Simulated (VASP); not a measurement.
Crystal: Ru.

```
Ru
1.0
     2.55272    0.00000    0.00000
     0.00000    2.55272    0.00000
     0.00000    0.00000    2.55272
Ru
1
Cartesian
  0.0000 0.0000 0.0000
```

This cell differs from its parent crystal: volume scaled by 1.05.

Base run:

```yaml
Program: VASP 6.6.1
Functional: PBE
Potentials_or_basis: VASP PAW PBE potentials, release 64 (Ru_pv)
Cutoff: 520 eV
k_mesh: 13 × 13 × 13
Occupations: fermi-dirac, width 0.08 eV
Spin: no spin polarisation
```

Its results: band gap on the k mesh zero (band 7 reaches 12.87 eV, above the bottom of band 8 at 8.86 eV); pressure -9.6 GPa.

The run is repeated on the same cell with these changes: cutoff from 520 eV to 400 eV; further incar settings from ALGO = Normal; EDIFF = 1e-06; NBANDS = 13 to ALGO = Normal; EDIFF = 1e-08; NBANDS = 13. What comes out?

Band gap on the k mesh zero (band 7 reaches 12.87 eV, above the bottom of band 8 at 8.86 eV); pressure -10.3 GPa.

Run times: of two timed runs behind this, the shorter took 4.8 s of wall time and the longer 7.5 s, on one MPI rank of Intel Xeon 6975P-C (Granite Rapids). Among them: PBE single point, 7.5 s. Launch command: `mpirun -np 1 vasp_std > vasp.out`. The hosts were shared with other jobs, which can slow a run.
